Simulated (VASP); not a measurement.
Crystal: In2SbAs.

```
CELL_PARAMETERS angstrom
4.48242 0.00000 0.00000
0.00000 4.48242 0.00000
0.00000 0.00000 6.33312
ATOMIC_POSITIONS crystal
As 0.00000 0.00000 0.00000
In 0.00000 0.50000 0.76687
In 0.50000 0.00000 0.23313
Sb 0.50000 0.50000 0.50000
```

Base run:

| Item | Value |
| --- | --- |
| Program | VASP 6.6.1 |
| Functional | PBE |
| Potentials or basis | VASP PAW PBE potentials, release 64 (As, In_d, Sb) |
| Cutoff | 520 eV |
| k mesh | 4 × 4 × 4 |
| Occupations | fermi-dirac, width 0.02 eV |
| Spin | no spin polarisation |

Its results: band gap on the k mesh zero (filled and empty bands touch); pressure 1.8 GPa; largest force 0.007 eV/Å.

Task: The run is repeated on the same cell with these changes: functional from PBE to HSE06; cutoff from 520 eV to 400 eV; k mesh from 4 × 4 × 4 to 4 × 4 × 2. What comes out?

Result: Band gap on the k mesh 0.09 eV; pressure -0.6 GPa; largest force 0.081 eV/Å.

Several settings changed at once.

Caveats: some runs use coarse meshes; spin-orbit coupling is left out, which moves the levels of the heavy elements; semilocal functionals underestimate gaps, so a narrow gap can read as zero (at least some runs); the PAW data sets were made with another functional, which shifts forces and pressure a little (at least some runs).

Wall-clock times with 4 atoms in the input: PBE single point, 1.8 min on one MPI rank of Intel Xeon 8259CL; HSE06 single point, 22 min on one MPI rank of AMD EPYC 7R13 (Zen 3). Launch command: `mpirun -np 1 vasp_std > vasp.out`. Each time covers all that its run computed. The hosts were shared, so the times are rough.
